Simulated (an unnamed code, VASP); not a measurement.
# MgSe: VASP beside the unnamed code

File INCAR:

```
  PREC = Accurate
  ENCUT = 600
  EDIFF = 1E-6
  ISMEAR = 0
  SIGMA = 0.01
  LREAL = False
  LASPH = True
  NELM = 120
  ALGO = Normal
  ISIF = 2
  LWAVE = False
  LCHARG = False
  GGA = PE
  NBANDS = 11
  GGA_COMPAT = False
```

File KPOINTS:

```
Automatic mesh
0
Gamma
  4 4 4
```

The input POSCAR:

```
MgSe
1.0
   -0.0239500000      2.7432000000      2.7756300000
    2.7058000000      0.0289900000      2.7227000000
    2.7549200000      2.7393800000     -0.0201300000
Mg Se
1 1
Direct
    0.0588839966      0.9876418091      0.9629445655
    0.4749600000      0.5409400000      0.4597600000
```

Input for the unnamed code:

```yaml
crystal:
  lattice:
    - [-0.02395, 2.7432, 2.77563]
    - [2.7058, 0.02899, 2.7227]
    - [2.75492, 2.73938, -0.02013]
  atoms:
    - { symbol: Mg, position: [0.058883996646273265, 0.9876418091204773, 0.9629445655051656] }
    - { symbol: Se, position: [0.47496, 0.54094, 0.45976] }
basis:
  ecutwfc: 540.0
  xc_grid: 2
kpoints:
  mp_grid:
    grid: [4, 4, 4]
hamiltonian:
  xc: pbe
scf:
  convergence:
    dr2_threshold: 1.0e-09
  occupations:
    method: fixed
output:
  forces: true
  stress: true
```

Alike in both runs: task single point; functional PBE; k mesh 4 × 4 × 4; no spin polarisation.

```csv
,VASP,unnamed code
version,VASP 6.6.1,unnamed code
potentials or method,"VASP PAW PBE potentials, release 64 (Mg, Se), cutoff 600 eV","plane waves, PAW"
occupations,"gaussian, width 0.01 eV",fixed
valence electrons in the cell,8,26
```

The unnamed code gave:

- pressure (GPa): 3.3
- traceless stress, the component that is largest in VASP (GPa): 3.31
- rms of the force components (eV/Å): 0.455

Q: Estimate VASP's values.

A: Pressure (GPa): 3.2; traceless stress, the component that is largest in VASP (GPa): 3.32; rms of the force components (eV/Å): 0.457.

Atom by atom the forces differ by 0.002 eV/Å (rms over components). VASP's potentials hold 8 valence electrons a cell and the unnamed code's 26, so a difference there can come from the potentials and not from the codes. The unnamed code's warnings: stress scf threshold loose.

The k mesh is coarse, so the values compare programs but aren't converged.
